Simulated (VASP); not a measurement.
# NiGe (Pnma) in VASP: a series of runs

The runs below take NiGe through single point, with PBE.

Program: VASP 6.6.1. These are calculated values, not measurements. Logs are shortened: lines on timing, memory, paths and dates and some standing lists are left out, and cuts for length are marked.

## (1) The cell of the first run

Symmetry: Pnma, No. 62, orthorhombic system. Conventional cell: a = 5.189 Å, b = 3.374 Å, c = 5.519 Å, α = 90.00°, β = 90.00°, γ = 90.00°. Ni (site symmetry m) has 6 Ge at 2.29 to 2.42 Å and 4 Ni at 2.64 to 2.70 Å within 3.0 Å. Ge (site symmetry m) has 6 Ni at 2.29 to 2.42 Å and 2 Ge at 2.72 Å within 3.0 Å.

## (2) Single point, PBE (12.08 Å³/atom)

Input file INCAR:

```
SYSTEM = NiGe
PREC = Accurate
ENCUT = 520
EDIFF = 1E-6
ISMEAR = 0
SIGMA = 0.1
LREAL = .False.
LASPH = .True.
NELM = 80
ALGO = Normal
ISIF = 2
LWAVE = .False.
LCHARG = .False.
GGA = PE
NBANDS = 58
```

Input file KPOINTS:

```
Automatic mesh
0
Gamma
  8 10 6
  0 0 0
```

Input file POSCAR:

```
NiGe
1.0
    5.1892197427      0.0000000000      0.0000000000
    0.0000000000      3.3742277377      0.0000000000
    0.0000000000      0.0000000000      5.5193133891
Ni Ge
4 4
Direct
    0.9884297197      0.7500000000      0.1831816168
    0.0115702803      0.2500000000      0.8168183832
    0.5115702803      0.2500000000      0.6831816168
    0.4884297197      0.7500000000      0.3168183832
    0.8183070966      0.7500000000      0.5912416488
    0.1816929034      0.2500000000      0.4087583512
    0.6816929034      0.2500000000      0.0912416488
    0.3183070966      0.7500000000      0.9087583512
```

Potentials or basis: VASP PAW PBE potentials, release 64 (Ni, Ge_d).

Started as:

```bash
cat potpaw_PBE.64/Ni/POTCAR potpaw_PBE.64/Ge_d/POTCAR > POTCAR
mpirun -np 1 vasp_std > vasp.out
```

OUTCAR:

```text
SYSTEM = NiGe
   PREC = Accurate
   ENCUT = 520
   EDIFF = 1E-6
   ISMEAR = 0
   LREAL = .False.
   LASPH = .True.
   NELM = 80
   ISIF = 2
   GGA = PE

 ion  position               nearest neighbor table
   1  0.988  0.750  0.183-   8 2.29   6 2.32   6 2.32   7 2.37   7 2.37   5 2.42   2 2.64   2 2.64
                             4 2.70   4 2.70
   2  0.012  0.250  0.817-   7 2.29   5 2.32   5 2.32   8 2.37   8 2.37   6 2.42   1 2.64   1 2.64
                             3 2.70   3 2.70
   3  0.512  0.250  0.683-   6 2.29   8 2.32   8 2.32   5 2.37   5 2.37   7 2.42   4 2.64   4 2.64
                             2 2.70   2 2.70
   4  0.488  0.750  0.317-   5 2.29   7 2.32   7 2.32   6 2.37   6 2.37   8 2.42   3 2.64   3 2.64
                             1 2.70   1 2.70
   5  0.818  0.750  0.591-   4 2.29   2 2.32   2 2.32   3 2.37   3 2.37   1 2.42   6 2.72   6 2.72

   6  0.182  0.250  0.409-   3 2.29   1 2.32   1 2.32   4 2.37   4 2.37   2 2.42   5 2.72   5 2.72

   7  0.682  0.250  0.091-   2 2.29   4 2.32   4 2.32   1 2.37   1 2.37   3 2.42   8 2.72   8 2.72

   8  0.318  0.750  0.909-   1 2.29   3 2.32   3 2.32   2 2.37   2 2.37   4 2.42   7 2.72   7 2.72

  LATTYP: Found a simple orthorhombic cell.
 ALAT       =     3.3742277377
 B/A-ratio  =     1.5378984900
 C/A-ratio  =     1.6357263997

  Lattice vectors:

 A1 = (   0.0000000000,  -3.3742277377,   0.0000000000)
 A2 = (   5.1892197427,   0.0000000000,   0.0000000000)
 A3 = (   0.0000000000,   0.0000000000,   5.5193133891)

Analysis of symmetry for initial positions (statically):
=====================================================================
 Subroutine PRICEL returns:
 Original cell was already a primitive cell.

 Routine SETGRP: Setting up the symmetry group for a
 simple orthorhombic supercell.

 Subroutine GETGRP returns: Found  8 space group operations
 (whereof  2 operations were pure point group operations)
 out of a pool of  8 trial point group operations.

The static configuration has the point symmetry S_2 .
 The point group associated with its full space group is D_2h.

Analysis of symmetry for dynamics (positions and initial velocities):
=====================================================================
 Subroutine PRICEL returns:
 Original cell was already a primitive cell.

 Routine SETGRP: Setting up the symmetry group for a
 simple orthorhombic supercell.

 Subroutine GETGRP returns: Found  8 space group operations
 (whereof  2 operations were pure point group operations)
 out of a pool of  8 trial point group operations.

The dynamic configuration has the point symmetry S_2 .
 The point group associated with its full space group is D_2h.

 Subroutine INISYM returns: Found  8 space group operations
 (whereof  2 operations are pure point group operations),
 and found     1 'primitive' translations

----------------------------------------------------------------------------------------

                                     Primitive cell

  volume of cell :      96.6410

  direct lattice vectors                    reciprocal lattice vectors
     5.189219743  0.000000000  0.000000000     0.192707199  0.000000000  0.000000000
     0.000000000  3.374227738  0.000000000     0.000000000  0.296364110  0.000000000
     0.000000000  0.000000000  5.519313389     0.000000000  0.000000000  0.181181957

  length of vectors
     5.189219743  3.374227738  5.519313389     0.192707199  0.296364110  0.181181957

  position of ions in fractional coordinates (direct lattice)
     0.988429720  0.750000000  0.183181617
     0.011570280  0.250000000  0.816818383
     0.511570280  0.250000000  0.683181617
     0.488429720  0.750000000  0.316818383
     0.818307097  0.750000000  0.591241649
     0.181692903  0.250000000  0.408758351
     0.681692903  0.250000000  0.091241649
     0.318307097  0.750000000  0.908758351

  ion indices of the primitive-cell ions
   primitive index   ion index
                 1           1
                 2           2
                 3           3
                 4           4
                 5           5
                 6           6
                 7           7
                 8           8

----------------------------------------------------------------------------------------

 KPOINTS: Automatic mesh

Automatic generation of k-mesh.
 Grid dimensions read from file:
 generate k-points for:    8   10    6

 Generating k-lattice:

  Cartesian coordinates                     Fractional coordinates (reciprocal lattice)
     0.024088400  0.000000000  0.000000000     0.125000000  0.000000000  0.000000000
     0.000000000  0.029636411  0.000000000     0.000000000  0.100000000  0.000000000
     0.000000000  0.000000000  0.030196993     0.000000000  0.000000000  0.166666667

  Length of vectors
     0.024088400  0.029636411  0.030196993

  Shift w.r.t. Gamma in fractional coordinates (k-lattice)
     0.000000000  0.000000000  0.000000000

 Subroutine IBZKPT returns following result:
 ===========================================

 Found    120 irreducible k-points:

 Following reciprocal coordinates:
            Coordinates               Weight
  0.000000  0.000000  0.000000      1.000000
  0.125000  0.000000  0.000000      2.000000
  0.250000  0.000000  0.000000      2.000000
  0.375000  0.000000  0.000000      2.000000
  0.500000  0.000000  0.000000      1.000000
  0.000000  0.100000  0.000000      2.000000
[... 16 lines left out ...]
  0.250000  0.400000  0.000000      4.000000
  0.375000  0.400000  0.000000      4.000000
 [... further k-points ...]
   k-points           NKPTS =    120   k-points in BZ     NKDIM =    120   number of bands    NBANDS=     58
   number of dos      NEDOS =    301   number of ions     NIONS =      8
   total plane-waves  NPLWV =  47040
   dimension x,y,z NGX =    40 NGY =   28 NGZ =   42
   dimension x,y,z NGXF=    80 NGYF=   56 NGZF=   84
   ions per type =               4   4
   NGX,Y,Z   is equivalent  to a cutoff of  12.81, 13.80, 12.65 a.u.
   NGXF,Y,Z  is equivalent  to a cutoff of  25.63, 27.59, 25.30 a.u.
 SYSTEM =  NiGe
   PREC   = accura    normal or accurate (medium, high low for compatibility)
   ISTART =      0    job   : 0-new  1-cont  2-samecut
   ICHARG =      2    charge: 1-file 2-atom 10-const
   ISPIN  =      1    spin polarized calculation?
   LNONCOLLINEAR =      F non collinear calculations
   LSORBIT =      F    spin-orbit coupling
   LASPH  =      T    aspherical Exc in radial PAW
   ENCUT  =  520.0 eV  38.22 Ry    6.18 a.u.   9.65  6.27 10.26*2*pi/ulx,y,z
   NELM   =     80;   NELMIN=  2; NELMDL= -5     # of ELM steps
   EDIFF  = 0.1E-05   stopping-criterion for ELM
   LREAL  =      F    real-space projection
   EDIFFG = 0.1E-04   stopping-criterion for IOM
   NSW    =      0    number of steps for IOM
   IBRION =     -1    ionic relax: 0-MD 1-quasi-New 2-CG
   NFREE  =      0    steps in history (QN), initial steepest desc. (CG)
   ISIF   =      2    stress and relaxation
   ISYM   =      2    0-nonsym 1-usesym 2-fastsym
   POTIM  = 0.5000    time-step for ionic-motion
   TEBEG  =    0.0;   TEEND  =   0.0 temperature during run
   PSTRESS=    0.0 pullay stress
   NELECT =      96.0000    total number of electrons
   NUPDOWN=      -1.0000    fix difference up-down
   EMIN   =  10.00;   EMAX   =-10.00  energy-range for DOS
   EFERMI =   0.00;   METHOD = LEGACY
   ISMEAR =     0;   SIGMA  =   0.10  broadening in eV -4-tet -1-fermi 0-gaus
   EFERMI_NEDOS =   21; number of points for ismear=-14 and -15
   IALGO  =     38    algorithm
   IMIX   =      4    mixing-type and parameters
     AMIX     =   0.40;   BMIX     =  1.00
     AMIX_MAG =   1.60;   BMIX_MAG =  1.00
  volume/ion in A,a.u.               =      12.08        81.52
  Fermi-wavevector in a.u.,A,eV,Ry     =   1.633471  3.086812 36.303435  2.668227
  Thomas-Fermi vector in A             =   2.725270
   LORBIT       =      0    0 simple, 1 ext, 2 COOP (PROOUT), +10 PAW based schemes
   GGA     = PE    functional components
   LHFCALC =     F    Hartree Fock is set to
   AEXX    =    0.0000 exact exchange contribution
   IVDW    =     0    specifies the selected vdW correction
   LEPSILON=     F    determine dielectric tensor
   LRPA    =     F    only Hartree local field effects (RPA)
 non-spin polarized calculation
 Gauss-broadening in eV      SIGMA  =   0.10
  energy-cutoff  :      520.00
  volume of cell :       96.64
 maximum number of plane-waves:      2627
 NGX is ok and might be reduce to    40

 number of electron      96.0000008 magnetization

 Free energy of the ion-electron system (eV)
  ---------------------------------------------------
  ext. energy  EPLUGINS =         0.00000000
  ---------------------------------------------------
  free energy    TOTEN  =       -41.55589671 eV

  energy without entropy =      -41.54572503  energy(sigma->0) =      -41.55081087

 E-fermi :  10.4142     XC(G=0): -13.1332

 val. band max:       10.4088590658   @ k =   0.3750   0.1000   0.1667
 cond. band min:      10.4673398640   @ k =   0.2500   0.5000   0.0000
 fundamental gap:      0.0584807982
 Fermi energy:        10.4141787262

 k-point     1 :       0.0000    0.0000    0.0000
  band No.  band energies     occupation
      1     -14.4460      2.00000
      2     -14.4265      2.00000
      3     -14.4130      2.00000
      4     -14.4127      2.00000
      5     -14.3945      2.00000
      6     -14.3706      2.00000
[... 50 lines left out ...]
     57      17.2180      0.00000
     58      17.7721      0.00000

 k-point     2 :       0.1250    0.0000    0.0000
  band No.  band energies     occupation
      1     -14.4452      2.00000
      2     -14.4273      2.00000
      3     -14.4122      2.00000
      4     -14.4121      2.00000
      5     -14.3947      2.00000
      6     -14.3700      2.00000
[... 50 lines left out ...]
     57      17.2070      0.00000
     58      17.2591      0.00000
[... 1279 lines left out ...]
     57      16.0425      0.00000
     58      17.8763      0.00000

 k-point    24 :       0.3750    0.4000    0.0000
  band No.  band energies     occupation
      1     -14.4287      2.00000
      2     -14.4268      2.00000
      3     -14.4074      2.00000
      4     -14.4058      2.00000
      5     -14.3851      2.00000
      6     -14.3708      2.00000
[... 50 lines left out ...]
     57      17.2703      0.00000
     58      17.7538      0.00000

 [... further k-points ...]

------------------------ aborting loop because EDIFF is reached ----------------------------------------

  FORCE on cell =-STRESS in cart. coord.  units (eV):
  Direction    XX          YY          ZZ          XY          YZ          ZX
  --------------------------------------------------------------------------------------
  -------------------------------------------------------------------------------------
  Total       14.0116764     14.0465475     14.0413315      0.0000000      0.0000000      0.0000000
  in kB      232.2946323    232.8727472    232.7862732      0.0000000      0.0000000      0.0000000
  external PRESSURE =     232.6512176 kB  Pullay stress =       0.0000000 kB

 VOLUME and BASIS-vectors are now :
 -----------------------------------------------------------------------------
  energy-cutoff  :      520.00
  volume of cell :       96.64
      direct lattice vectors                 reciprocal lattice vectors
     5.189219743  0.000000000  0.000000000     0.192707199  0.000000000  0.000000000
     0.000000000  3.374227738  0.000000000     0.000000000  0.296364110  0.000000000
     0.000000000  0.000000000  5.519313389     0.000000000  0.000000000  0.181181957

 POSITION                                       TOTAL-FORCE (eV/Angst)
 -----------------------------------------------------------------------------------
      5.12918      2.53067      1.01104        -0.005481     -0.000000     -0.000001
      0.06004      0.84356      4.50828         0.005481     -0.000000      0.000001
      2.65465      0.84356      3.77069         0.005481     -0.000000     -0.000001
      2.53457      2.53067      1.74862        -0.005481     -0.000000      0.000001
      4.24638      2.53067      3.26325        -0.000579      0.000000      0.011367
      0.94284      0.84356      2.25607         0.000579      0.000000     -0.011367
      3.53745      0.84356      0.50359         0.000579      0.000000      0.011367
      1.65177      2.53067      5.01572        -0.000579     -0.000000     -0.011367
 -----------------------------------------------------------------------------------
    total drift:                               -0.000000      0.000000     -0.000000

  FREE ENERGIE OF THE ION-ELECTRON SYSTEM (eV)
  ---------------------------------------------------
  free  energy   TOTEN  =       -41.5558967090 eV

  energy  without entropy=      -41.5457250271  energy(sigma->0) =      -41.55081087
```

Wall time 6.7 min (1 thread of Intel Xeon Platinum 8488C (Sapphire Rapids), shared host); peak memory 0.56 GiB.

What came out:

```
Free energy            : -41.5559 eV
Pressure               : 23.3 GPa
Largest force          : 0.011 eV/Å
Band gap on the k mesh : zero (bands 48 and 49 overlap by 1.67 eV)
```

Forces in eV/Å, atoms in the order of the input:
```
Ni  -0.005  0.000  0.000
Ni   0.005  0.000  0.000
Ni   0.005  0.000  0.000
Ni  -0.005  0.000  0.000
Ge  -0.001  0.000  0.011
Ge   0.001  0.000 -0.011
Ge   0.001  0.000  0.011
Ge  -0.001  0.000 -0.011
```

Caveat: the cell stands under pressure. Spin polarisation is off, so any magnetic state and its effect on volume and gap are missing.

## (3) Single point, PBE (12.49 Å³/atom)

This run uses another cell than the first one, of 12.49 Å³/atom.

Input file INCAR:

```
PREC = Accurate
ENCUT = 520
EDIFF = 1E-6
ISMEAR = 0
SIGMA = 0.1
LREAL = F
LASPH = T
NELM = 60
ALGO = Normal
ISIF = 2
LWAVE = F
LCHARG = F
GGA = PE
NBANDS = 58
```

Input file KPOINTS:

```
Automatic mesh
0
Gamma
  8 10 6
```

Input file POSCAR:

```
NiGe
1.0
    5.2515938905      0.0000000000      0.0000000000
    0.0000000000      3.3935637409      0.0000000000
    0.0000000000      0.0000000000      5.6075490611
Ni Ge
4 4
Direct
    0.9900464660      0.7500000000      0.1849344316
    0.0099535340      0.2500000000      0.8150655684
    0.5099535340      0.2500000000      0.6849344316
    0.4900464660      0.7500000000      0.3150655684
    0.8161836324      0.7500000000      0.5896648719
    0.1838163676      0.2500000000      0.4103351281
    0.6838163676      0.2500000000      0.0896648719
    0.3161836324      0.7500000000      0.9103351281
```

Potentials or basis: VASP PAW PBE potentials, release 64 (Ni, Ge_d).

Started as:

```bash
cat potpaw_PBE.64/Ni/POTCAR potpaw_PBE.64/Ge_d/POTCAR > POTCAR
mpirun -np 1 vasp_std > vasp.out
```

It took 7.3 min on 1 thread of Intel Xeon Platinum 8488C (Sapphire Rapids), shared host; peak memory 0.58 GiB.

Results (log left out):

```yaml
Free_energy: -41.9594 eV
Pressure: 15.9 GPa
Largest_force: 0.008 eV/Å
Band_gap_on_the_k_mesh: zero (bands 48 and 49 overlap by 1.63 eV)
```

Forces in eV/Å, atoms in the order of the input:
```
Ni  -0.007  0.000 -0.003
Ni   0.007  0.000  0.003
Ni   0.007  0.000 -0.003
Ni  -0.007  0.000  0.003
Ge   0.001  0.000  0.007
Ge  -0.001  0.000 -0.007
Ge  -0.001  0.000  0.007
Ge   0.001  0.000 -0.007
```

Stress tensor (GPa, compression positive):
```
15.93  0.00  0.00
 0.00 15.82  0.00
 0.00  0.00 15.92
```

Levels at points of the mesh, in eV from the Fermi level:
```csv
k point,band 45,band 46,band 47,band 48,band 49,band 50,band 51,band 52
"(0.00, 0.00, 0.00)",-1.64,-1.11,-1.11,-0.93,0.75,0.81,4.09,4.22
"(0.50, 0.00, 0.00)",-1.71,-1.71,0.79,0.79,1.41,1.41,3.37,3.37
"(0.00, 0.50, 0.00)",-1.79,-1.79,-1.28,-1.28,-0.56,-0.56,2.16,2.16
"(0.50, 0.50, 0.00)",-1.54,-1.54,-1.54,-1.54,0.46,0.46,0.46,0.46
"(0.00, 0.00, 0.50)",-1.34,-1.34,-0.17,-0.17,1.11,1.11,2.91,2.91
"(0.50, 0.00, 0.50)",-0.98,-0.98,0.68,0.68,2.66,2.66,2.81,2.81
"(0.00, 0.50, 0.50)",-1.78,-1.78,-1.60,-1.60,0.38,0.38,0.83,0.83
"(0.50, 0.50, 0.50)",-1.72,-1.72,-1.72,-1.72,2.78,2.78,2.78,2.78
```

Caveat: the cell stands under pressure. Spin polarisation is off, so any magnetic state and its effect on volume and gap are missing.

[end of part 1 of 2]

The gap in the log of VASP goes by the Fermi energy; the results here count the filled bands.